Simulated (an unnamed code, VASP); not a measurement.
# Two plane-wave programs on HfSeS4

INCAR

```
SYSTEM = HfSeS4
  ALGO = Normal
  EDIFF = 1E-7
  EDIFFG = -0.04
  ENCUT = 600
  GGA = PE
  IBRION = 2
  ISIF = 3
  ISMEAR = 0
  LASPH = .True.
  LCHARG = .False.
  LREAL = .False.
  LWAVE = .False.
  NELM = 80
  NSW = 90
  PREC = Accurate
  SIGMA = 0.1
```

KPOINTS

```
k-points
0
Gamma
  4 4 4
  0 0 0
```

POSCAR

```
HfSeS4
1.0
    0.0000000000      4.0646046800      4.0646046800
    4.0646046800      0.0000000000      4.0646046800
    4.0646046800      4.0646046800      0.0000000000
Hf Se S
1 1 4
Direct
    0.2500000000      0.2500000000      0.2500000000
    0.0000000000      0.0000000000      0.0000000000
    0.1239199600      0.6253600100      0.6253600100
    0.6253600100      0.1239199600      0.6253600100
    0.6253600100      0.6253600100      0.1239199600
    0.6253600100      0.6253600100      0.6253600100
```

Input for the unnamed code:

```yaml
crystal:
  lattice:
    - [0.0, 4.06460468, 4.06460468]
    - [4.06460468, 0.0, 4.06460468]
    - [4.06460468, 4.06460468, 0.0]
  atoms:
    - { symbol: Hf, position: [0.25, 0.25, 0.25] }
    - { symbol: Se, position: [0.0, 0.0, 0.0] }
    - { symbol: S, position: [0.12391996, 0.62536001, 0.62536001] }
    - { symbol: S, position: [0.62536001, 0.12391996, 0.62536001] }
    - { symbol: S, position: [0.62536001, 0.62536001, 0.12391996] }
    - { symbol: S, position: [0.62536001, 0.62536001, 0.62536001] }
basis:
  ecutwfc: 420
kpoints:
  mp_grid: { grid: [4, 4, 4] }
hamiltonian:
  xc: pbe
scf:
  occupations: { method: gaussian, width: 0.1 }
  lower_state_search: "off"
output:
  forces: true
  stress: true
  eigenvalues: true
relax:
  adjacent_minimum: "off"
  f_tol: 0.04
  max_steps: 70
  cell: { stress_tol: 0.4 }
```

Change from the starting cell: species swapped into the HoInCo4 type (F-43m, No. 216).

Alike in both runs: task relaxation of cell and atoms; functional PBE; k mesh 4 × 4 × 4; occupations gaussian, width 0.1 eV; no spin polarisation.

|  | VASP | unnamed code |
| --- | --- | --- |
| version | VASP 6.6.1 | unnamed code |
| potentials or method | VASP PAW PBE potentials, release 64 (Hf_pv, Se, S), cutoff 600 eV | scalar-relativistic, plane waves, PAW |
| valence electrons in the cell | 40 | 66 |

```csv
,VASP,unnamed code,unnamed code less VASP
"gap on the k mesh at the Fermi level, each at its own relaxed structure (eV)",none,none,-
relaxed volume (Å³/atom),17.12,17.11,-0.016
relaxed cell length with the largest relative difference (Å),5.257,5.256,-0.0016
```

A gap of «none» marks a metal or a gap that the smearing closes. VASP's potentials hold 40 valence electrons a cell and the unnamed code's 66, so a difference there can come from the potentials and not from the codes.

Neither program's run includes spin-orbit coupling. Noted on VASP's run: the volume moved by over 15 %.

Time and hardware:

- unnamed code: 21 s of wall time on 1 thread of an Intel Xeon Platinum 8375C (Ice Lake), started by `dft run input.yaml --threads 1 --pin off --max-ram 2560MiB --backend cpu --events-out ev --progress --plain --runs-dir out`.

Each run was timed once on a shared host, so it is rough. The unnamed code's time covers its whole relaxation, of 6 steps. The unnamed code was a development build.
